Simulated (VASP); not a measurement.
Runs of VASP 6.6.1 on BeH2. Symmetry: Fm-3m, No. 225, cubic system. The conventional cell has a = 3.950 Å, b = 3.950 Å, c = 3.950 Å, α = 90.00°, β = 90.00°, γ = 90.00°. Within 2.3 Å of Be (site symmetry m-3m) lie 8 H at 1.71 Å. Within 2.3 Å of H (site symmetry -43m) lie 4 Be at 1.71 Å and 6 H at 1.97 Å. 

```csv
level,spin,k mesh,cutoff (eV),grid for exact exchange (PRECFOCK),share of exact exchange,screening parameter,gap on the mesh (eV),pressure (GPa)
PBEsol+D3(BJ),off,8 × 8 × 8,600,-,-,-,none,-4.2
PBE-based screened hybrid with 30 % exact exchange,off,6 × 6 × 6,520,Normal,0.3,0.5 1/Å,none,(b)
PBEsol,off,8 × 8 × 8,600,-,-,-,none,-1.0
PBE-based global hybrid with 50 % exact exchange,off,6 × 6 × 6,520,Normal,0.5,-,none,(a)
PBEsol,"collinear, zero start",8 × 8 × 8,600,-,-,-,none,-0.9
```

Alike in all rows: task single point; potentials or basis VASP PAW PBE potentials, release 64 (Be, H); cell as given; smearing fermi-dirac 0.02 eV.

Problem. Fill in the values left out.

Solution. (a) -3.1; (b) -1.5.

Caveats: some runs use coarse meshes; the structure was generated, so it needn't be the stable form of BeH2; the PAW data sets were made with another functional, which shifts forces and pressure a little; the cell stands under tension (at least some runs).

A gap of «none» marks levels without a gap at the run's occupations.

Cost: 5 timed runs behind this (inputs of 3 atoms) took 4.6 to 75 s of wall time each (median 9.9 s), on one MPI rank of Intel Xeon (Emerald Rapids) or Intel Xeon 8481C. Of these: PBEsol+D3(BJ) single point, 4.7 s; PBEsol single point (2 runs), 4.6 to 9.9 s each. Launch command: `mpirun -np 1 vasp_std > vasp.out`. This isn't a like-for-like benchmark. The hosts were shared with other jobs.
